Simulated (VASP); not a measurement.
Runs of VASP 6.6.1 on HPbNO4. The structure is that of space group Pmmn (No. 59), or close to it. The cells are those of the table. 

| level | cell | k mesh | grid for exact exchange (PRECFOCK) | share of exact exchange | gap on the mesh (eV) | pressure (GPa) | largest force (eV/Å) |
| --- | --- | --- | --- | --- | --- | --- | --- |
| PBE | a = 4.989, b = 5.671, c = 7.339 Å, 14 atoms | 6 × 5 × 4 | - | - | 2.74 | -2.9 | 0.64 |
| PBE | a = 4.925, b = 5.597, c = 7.243 Å, 14 atoms | 8 × 7 × 5 | - | - | 2.80 | 0.7 | 0.57 |
| PBE0 | a = 4.925, b = 5.597, c = 7.243 Å, 14 atoms | 3 × 2 × 2 | Fast | 0.25 | 5.15 | (a) | 1.00 |
| revPBE | a = 4.925, b = 5.597, c = 7.243 Å, 14 atoms | 6 × 5 × 4 | - | - | (c) | (b) | 0.79 |

Alike in all rows: task single point; potentials or basis VASP PAW PBE potentials, release 64 (H, Pb_d, N, O); no spin polarisation; cutoff (eV) 520; smearing fermi-dirac 0.05 eV.

Fill in the values left out.

(a) -3.4; (b) 2.8; (c) 2.92.

Caveats: some runs use coarse meshes; the standard files for N, O and F lose accuracy on very short bonds; spin-orbit coupling is left out, which moves the levels of the heavy elements; the PAW data sets were made with another functional, which shifts forces and pressure a little (at least some runs).

A k mesh can miss the band edges, and the runs leave out spin-orbit coupling on Pb.

Wall time of the runs with 14 atoms in the input: revPBE single point, 9.3 min on one MPI rank; PBE single point (2 runs), 8.6 to 21 min each on one MPI rank; PBE0 single point, 28 min on 2 MPI ranks. They ran on various Intel Xeon processors. Launch command of the longest: `mpirun -np 2 vasp_std > vasp.out`. Each time covers all that its run computed. The hosts were shared with other jobs.
